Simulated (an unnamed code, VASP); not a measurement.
**As2CO3: VASP beside the unnamed code**

File INCAR:

```
SYSTEM = As2CO3
PREC = Accurate
ENCUT = 600
EDIFF = 1E-6
ISMEAR = 0
SIGMA = 0.1
LREAL = .False.
LASPH = .True.
NELM = 60
ALGO = Normal
ISIF = 3
LWAVE = .False.
LCHARG = .False.
GGA = PE
IBRION = 2
NSW = 90
EDIFFG = -0.04
```

The input KPOINTS:

```
regular mesh
0
Gamma
  6 6 4
  0 0 0
```

Contents of POSCAR:

```
As2CO3
1.0
    4.1111371400      0.0000000000      0.0000000000
   -2.0555685700      3.5603492000      0.0000000000
    0.0000000000      0.0000000000      6.5747606400
As C O
2 1 3
Direct
    0.6666666700      0.3333333300      0.7445280600
    0.3333333300      0.6666666700      0.2554719400
    0.0000000000      0.0000000000      0.0000000000
    0.0000000000      0.0000000000      0.5000000000
    0.6666666700      0.3333333300      0.3533428000
    0.3333333300      0.6666666700      0.6466572000
```

Input for the unnamed code:

```yaml
crystal:
  lattice:
    - [4.11113714, 0.0, 0.0]
    - [-2.05556857, 3.5603492, 0.0]
    - [0.0, 0.0, 6.57476064]
  atoms:
    - { symbol: As, position: [0.66666667, 0.33333333, 0.74452806] }
    - { symbol: As, position: [0.33333333, 0.66666667, 0.25547194] }
    - { symbol: C, position: [0.0, 0.0, 0.0] }
    - { symbol: O, position: [0.0, 0.0, 0.5] }
    - { symbol: O, position: [0.66666667, 0.33333333, 0.3533428] }
    - { symbol: O, position: [0.33333333, 0.66666667, 0.6466572] }
basis:
  ecutwfc: 420
kpoints:
  mp_grid: { grid: [6, 6, 4] }
hamiltonian:
  xc: pbe
scf:
  occupations: { method: gaussian, width: 0.1 }
  lower_state_search: "off"
output:
  forces: true
  stress: true
  eigenvalues: true
relax:
  adjacent_minimum: "off"
  f_tol: 0.04
  max_steps: 70
  cell: { stress_tol: 0.4 }
```

Alike in both runs: task relaxation of cell and atoms; functional PBE; k mesh 6 × 6 × 4; occupations gaussian, width 0.1 eV; no spin polarisation.

```csv
,VASP,unnamed code
version,VASP 6.6.1,unnamed code
potentials or method,"VASP PAW PBE potentials, release 64 (As, C, O)","scalar-relativistic, plane waves, PAW"
plane-wave cutoff (eV),600,420
valence electrons in the cell,32,52
```

```csv
,VASP,unnamed code,unnamed code less VASP
"gap on the k mesh at the Fermi level, each at its own relaxed structure (eV)",none,none,-
relaxed volume (Å³/atom),10.53,10.65,+0.115
relaxed length of the cell vector where the two differ most in proportion (Å),4.058,4.087,+0.0289
```

A gap of «none» marks a metal or a gap that the smearing closes. VASP's potentials hold 32 valence electrons a cell and the unnamed code's 52, so a difference there can come from the potentials and not from the codes.

Noted on VASP's run: the volume moved by over 15 %.

Run times:

- unnamed code: 110 s of wall time on 1 thread of an Arm Neoverse N1, started by `dft run input.yaml --threads 1 --pin off --max-ram 2560MiB --backend cpu --events-out ev --progress --plain --runs-dir out`.

Each run was timed once on a host shared with other jobs, which can slow it. The unnamed code's time covers its whole relaxation, of 14 steps. The unnamed code was a development build.
